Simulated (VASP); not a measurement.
# GaN (P6_3mc) in VASP: single point with LDA

Aim: the single point of GaN with LDA.

Everything below comes from runs of VASP 6.6.1. Logs are shortened: lines on timing, memory, paths and dates and some standing lists are left out, and cuts for length are marked.

## 1. The cell of the first run

It takes space group P6_3mc (No. 186, hexagonal). Conventional cell: a = 3.180 Å, b = 3.180 Å, c = 5.166 Å, α = 90.00°, β = 90.00°, γ = 120.00°. Within 2.6 Å of Ga (site symmetry 3m) lie 4 N at 1.94 to 1.95 Å. N (site symmetry 3m) has 4 Ga at 1.94 to 1.95 Å within 2.6 Å.

## 2. Single point, LDA

The input, INCAR:

```
SYSTEM = GaN
  PREC = Accurate
  ENCUT = 520
  EDIFF = 1E-6
  ISMEAR = 0
  SIGMA = 0.05
  LREAL = .FALSE.
  LASPH = .TRUE.
  NELM = 80
  ALGO = Normal
  ISIF = 2
  LWAVE = .FALSE.
  LCHARG = .TRUE.
  GGA = CA
  LELF = .TRUE.
  LVHAR = .TRUE.
  NBANDS = 46
```

The input, KPOINTS:

```
regular mesh
0
G
  10 10 3
  0 0 0
```

The input, POSCAR:

```
GaN
1.0
   -3.1799996605      0.0000000000      0.0000000000
   -1.5899998302     -2.7539604900      0.0000000000
    0.0000000000      0.0000000000     10.3320000000
Ga N
4 4
Direct
    0.3333333333      0.3333333333      0.0000000000
    0.3333333333      0.3333333333      0.5000000000
    0.6666666667      0.6666666667      0.2500000000
    0.6666666667      0.6666666667      0.7500000000
    0.3333333333      0.3333333333      0.1875000000
    0.3333333333      0.3333333333      0.6875000000
    0.6666666667      0.6666666667      0.4375000000
    0.6666666667      0.6666666667      0.9375000000
```

Potentials or basis: VASP PAW LDA potentials, release 64 (Ga_d, N).

Started as:

```console
> cat potpaw_LDA.64/Ga_d/POTCAR potpaw_LDA.64/N/POTCAR > POTCAR
> mpirun -np 1 vasp_std > vasp.out
```

OUTCAR:

```text
SYSTEM = GaN
   PREC = Accurate
   ENCUT = 520
   EDIFF = 1E-6
   ISMEAR = 0
   LREAL = .FALSE.
   LASPH = .TRUE.
   NELM = 80
   ISIF = 2
   GGA = CA

 ion  position               nearest neighbor table
   1  0.333  0.333  0.000-   5 1.94   8 1.95   8 1.95   8 1.95
   2  0.333  0.333  0.500-   6 1.94   7 1.95   7 1.95   7 1.95
   3  0.667  0.667  0.250-   7 1.94   5 1.95   5 1.95   5 1.95
   4  0.667  0.667  0.750-   8 1.94   6 1.95   6 1.95   6 1.95
   5  0.333  0.333  0.188-   1 1.94   3 1.95   3 1.95   3 1.95
   6  0.333  0.333  0.688-   2 1.94   4 1.95   4 1.95   4 1.95
   7  0.667  0.667  0.438-   3 1.94   2 1.95   2 1.95   2 1.95
   8  0.667  0.667  0.938-   4 1.94   1 1.95   1 1.95   1 1.95

  LATTYP: Found a hexagonal cell.
 ALAT       =     3.1799996605
 C/A-ratio  =     3.2490569507

  Lattice vectors:

 A1 = (   1.5899998302,   2.7539604900,   0.0000000000)
 A2 = (  -3.1799996605,   0.0000000000,   0.0000000000)
 A3 = (   0.0000000000,   0.0000000000,  10.3320000000)

Analysis of symmetry for initial positions (statically):
=====================================================================
 Subroutine PRICEL returns following result:

  LATTYP: Found a hexagonal cell.
 ALAT       =     3.1799996605
 C/A-ratio  =     1.6245284753

  Lattice vectors:

 A1 = (   1.5899998302,   2.7539604900,   0.0000000000)
 A2 = (  -3.1799996605,   0.0000000000,   0.0000000000)
 A3 = (   0.0000000000,   0.0000000000,   5.1660000000)

   2 primitive cells build up your supercell.

 Routine SETGRP: Setting up the symmetry group for a
 hexagonal supercell.

 Subroutine GETGRP returns: Found 12 space group operations
 (whereof  6 operations were pure point group operations)
 out of a pool of 24 trial point group operations.

The static configuration has the point symmetry C_3v.
 The point group associated with its full space group is C_6v.

Analysis of symmetry for dynamics (positions and initial velocities):
=====================================================================
 Subroutine PRICEL returns following result:

  LATTYP: Found a hexagonal cell.
 ALAT       =     3.1799996605
 C/A-ratio  =     1.6245284753

  Lattice vectors:

 A1 = (   1.5899998302,   2.7539604900,   0.0000000000)
 A2 = (  -3.1799996605,   0.0000000000,   0.0000000000)
 A3 = (   0.0000000000,   0.0000000000,   5.1660000000)

   2 primitive cells build up your supercell.

 Routine SETGRP: Setting up the symmetry group for a
 hexagonal supercell.

 Subroutine GETGRP returns: Found 12 space group operations
 (whereof  6 operations were pure point group operations)
 out of a pool of 24 trial point group operations.

The dynamic configuration has the point symmetry C_3v.
 The point group associated with its full space group is C_6v.

 Subroutine INISYM returns: Found 12 space group operations
 (whereof  6 operations are pure point group operations),
 and found     2 'primitive' translations

----------------------------------------------------------------------------------------

                                     Primitive cell

  volume of cell :      45.2417

  direct lattice vectors                    reciprocal lattice vectors
     1.589999830  2.753960490  0.000000000     0.000000000  0.363113416  0.000000000
    -3.179999661  0.000000000  0.000000000    -0.314465442  0.181556708  0.000000000
     0.000000000  0.000000000  5.166000000     0.000000000  0.000000000  0.193573364

  length of vectors
     3.179999660  3.179999661  5.166000000     0.363113416  0.363113416  0.193573364

  position of ions in fractional coordinates (direct lattice)
     0.666666667  0.333333333  0.000000000
     0.333333333  0.666666667  0.500000000
     0.666666667  0.333333333  0.375000000
     0.333333333  0.666666667  0.875000000

  ion indices of the primitive-cell ions
   primitive index   ion index
                 1           1
                 2           3
                 3           5
                 4           8

----------------------------------------------------------------------------------------

 KPOINTS: regular mesh

Automatic generation of k-mesh.
 Grid dimensions read from file:
 generate k-points for:   10   10    3

 Generating k-lattice:

  Cartesian coordinates                     Fractional coordinates (reciprocal lattice)
    -0.031446544  0.018155671  0.000000000     0.100000000 -0.000000000  0.000000000
     0.000000000 -0.036311342  0.000000000     0.000000000  0.100000000  0.000000000
     0.000000000  0.000000000  0.032262227     0.000000000  0.000000000  0.333333333

  Length of vectors
     0.036311342  0.036311342  0.032262227

  Shift w.r.t. Gamma in fractional coordinates (k-lattice)
     0.000000000  0.000000000  0.000000000

 Subroutine IBZKPT returns following result:
 ===========================================

 Found     28 irreducible k-points:

 Following reciprocal coordinates:
            Coordinates               Weight
  0.000000  0.000000  0.000000      1.000000
  0.100000 -0.000000  0.000000      6.000000
  0.200000 -0.000000  0.000000      6.000000
  0.300000 -0.000000  0.000000      6.000000
  0.400000 -0.000000  0.000000      6.000000
  0.500000 -0.000000  0.000000      3.000000
[... 16 lines left out ...]
  0.400000  0.100000  0.333333     24.000000
  0.500000  0.100000  0.333333     24.000000
 [... further k-points ...]
   k-points           NKPTS =     28   k-points in BZ     NKDIM =     28   number of bands    NBANDS=     46
   number of dos      NEDOS =    301   number of ions     NIONS =      8
   total plane-waves  NPLWV =  46080
   dimension x,y,z NGX =    24 NGY =   24 NGZ =   80
   dimension x,y,z NGXF=    48 NGYF=   48 NGZF=  160
   ions per type =               4   4
   NGX,Y,Z   is equivalent  to a cutoff of  12.55, 12.55, 12.87 a.u.
   NGXF,Y,Z  is equivalent  to a cutoff of  25.09, 25.09, 25.74 a.u.
 SYSTEM =  GaN
   PREC   = accura    normal or accurate (medium, high low for compatibility)
   ISTART =      0    job   : 0-new  1-cont  2-samecut
   ICHARG =      2    charge: 1-file 2-atom 10-const
   ISPIN  =      1    spin polarized calculation?
   LNONCOLLINEAR =      F non collinear calculations
   LSORBIT =      F    spin-orbit coupling
   LASPH  =      T    aspherical Exc in radial PAW
   ENCUT  =  520.0 eV  38.22 Ry    6.18 a.u.   5.91  5.91 19.21*2*pi/ulx,y,z
   NELM   =     80;   NELMIN=  2; NELMDL= -5     # of ELM steps
   EDIFF  = 0.1E-05   stopping-criterion for ELM
   LREAL  =      F    real-space projection
   EDIFFG = 0.1E-04   stopping-criterion for IOM
   NSW    =      0    number of steps for IOM
   IBRION =     -1    ionic relax: 0-MD 1-quasi-New 2-CG
   NFREE  =      0    steps in history (QN), initial steepest desc. (CG)
   ISIF   =      2    stress and relaxation
   ISYM   =      2    0-nonsym 1-usesym 2-fastsym
   POTIM  = 0.5000    time-step for ionic-motion
   TEBEG  =    0.0;   TEEND  =   0.0 temperature during run
   PSTRESS=    0.0 pullay stress
   NELECT =      72.0000    total number of electrons
   NUPDOWN=      -1.0000    fix difference up-down
   EMIN   =  10.00;   EMAX   =-10.00  energy-range for DOS
   EFERMI =   0.00;   METHOD = LEGACY
   ISMEAR =     0;   SIGMA  =   0.05  broadening in eV -4-tet -1-fermi 0-gaus
   EFERMI_NEDOS =   21; number of points for ismear=-14 and -15
   IALGO  =     38    algorithm
   IMIX   =      4    mixing-type and parameters
     AMIX     =   0.40;   BMIX     =  1.00
     AMIX_MAG =   1.60;   BMIX_MAG =  1.00
  volume/ion in A,a.u.               =      11.31        76.33
  Fermi-wavevector in a.u.,A,eV,Ry     =   1.517036  2.866783 31.312431  2.301399
  Thomas-Fermi vector in A             =   2.626346
   LORBIT       =      0    0 simple, 1 ext, 2 COOP (PROOUT), +10 PAW based schemes
   GGA     = CA    functional components
   LHFCALC =     F    Hartree Fock is set to
   AEXX    =    0.0000 exact exchange contribution
   IVDW    =     0    specifies the selected vdW correction
   LEPSILON=     F    determine dielectric tensor
   LRPA    =     F    only Hartree local field effects (RPA)
 non-spin polarized calculation
 Gauss-broadening in eV      SIGMA  =   0.05
  energy-cutoff  :      520.00
  volume of cell :       90.48
 maximum number of plane-waves:      2460
   NGX = 11   NGY = 11   NGZ = 39

 number of electron      71.9999998 magnetization

 Free energy of the ion-electron system (eV)
  ---------------------------------------------------
  ext. energy  EPLUGINS =         0.00000000
  ---------------------------------------------------
  free energy    TOTEN  =       -55.80190538 eV

  energy without entropy =      -55.80190538  energy(sigma->0) =      -55.80190538

 E-fermi :   5.4277     XC(G=0): -12.1739

 val. band max:        5.1828865443   @ k =   0.0000   0.0000   0.0000
 cond. band min:       7.1717548963   @ k =   0.0000   0.0000   0.0000
 fundamental gap:      1.9888683520
 Fermi energy:         5.4277085897

 k-point     1 :       0.0000    0.0000    0.0000
  band No.  band energies     occupation
      1     -10.7577      2.00000
      2     -10.1791      2.00000
      3     -10.1791      2.00000
      4      -9.8518      2.00000
      5      -8.3867      2.00000
      6      -8.3646      2.00000
[... 38 lines left out ...]
     45      14.9178      0.00000
     46      15.4509      0.00000

 k-point     2 :       0.1000   -0.0000    0.0000
  band No.  band energies     occupation
      1     -10.6574      2.00000
      2     -10.1175      2.00000
      3     -10.1175      2.00000
      4      -9.8287      2.00000
      5      -8.3740      2.00000
      6      -8.3503      2.00000
[... 38 lines left out ...]
     45      15.1711      0.00000
     46      15.3323      0.00000

 k-point     3 :       0.2000   -0.0000    0.0000
  band No.  band energies     occupation
      1     -10.3996      2.00000
      2      -9.9730      2.00000
      3      -9.9730      2.00000
      4      -9.7779      2.00000
      5      -8.3412      2.00000
      6      -8.3193      2.00000
[... 1018 lines left out ...]
     45      14.7503      0.00000
     46      14.8786      0.00000

 k-point    24 :       0.5000    0.1000    0.3333
  band No.  band energies     occupation
      1      -9.8373      2.00000
      2      -9.7812      2.00000
      3      -9.7042      2.00000
      4      -9.7031      2.00000
      5      -8.3190      2.00000
      6      -8.3186      2.00000
[... 38 lines left out ...]
     45      14.5826      0.00000
     46      15.0178      0.00000

 [... further k-points ...]
[... 5 lines left out ...]
  --------------------------------------------------------------------------------------
  -------------------------------------------------------------------------------------
  Total       -2.3701287     -2.3701287     -1.1433971      0.0000000      0.0000000      0.0000000
  in kB      -41.9675234    -41.9675234    -20.2459659      0.0000000      0.0000000      0.0000000
  external PRESSURE =     -34.7270042 kB  Pullay stress =       0.0000000 kB

 VOLUME and BASIS-vectors are now :
 -----------------------------------------------------------------------------
  energy-cutoff  :      520.00
  volume of cell :       90.48
      direct lattice vectors                 reciprocal lattice vectors
    -3.179999661  0.000000000  0.000000000    -0.314465442  0.181556708  0.000000000
    -1.589999830 -2.753960490  0.000000000     0.000000000 -0.363113416  0.000000000
     0.000000000  0.000000000 10.332000000     0.000000000  0.000000000  0.096786682

 POSITION                                       TOTAL-FORCE (eV/Angst)
 -----------------------------------------------------------------------------------
     -1.59000     -0.91799      0.00000        -0.000000      0.000000     -0.127920
     -1.59000     -0.91799      5.16600        -0.000000     -0.000000     -0.127920
     -3.18000     -1.83597      2.58300         0.000000     -0.000000     -0.127920
     -3.18000     -1.83597      7.74900        -0.000000      0.000000     -0.127920
     -1.59000     -0.91799      1.93725         0.000000      0.000000      0.127920
     -1.59000     -0.91799      7.10325         0.000000      0.000000      0.127920
     -3.18000     -1.83597      4.52025        -0.000000     -0.000000      0.127920
     -3.18000     -1.83597      9.68625        -0.000000     -0.000000      0.127920
 -----------------------------------------------------------------------------------
    total drift:                               -0.000001     -0.000000      0.000849

  FREE ENERGIE OF THE ION-ELECTRON SYSTEM (eV)
  ---------------------------------------------------
  free  energy   TOTEN  =       -55.8019053780 eV

  energy  without entropy=      -55.8019053780  energy(sigma->0) =      -55.80190538
```

Wall time 94 s (1 thread of AMD EPYC 7R13 (Zen 3), shared host); peak memory 0.19 GiB.

What came out:

* Free energy: -55.8019 eV
* Pressure: -3.5 GPa
* Largest force: 0.128 eV/Å
* Band gap on the k mesh: 1.99 eV

Forces in eV/Å, atoms in the order of the input:
```
Ga   0.000  0.000 -0.128
Ga   0.000  0.000 -0.128
Ga   0.000  0.000 -0.128
Ga   0.000  0.000 -0.128
N    0.000  0.000  0.128
N    0.000  0.000  0.128
N    0.000  0.000  0.128
N    0.000  0.000  0.128
```

Stress tensor (GPa, compression positive):
```
-4.20  0.00  0.00
 0.00 -4.20  0.00
 0.00  0.00 -2.02
```

Caveat: the cell stands under tension.
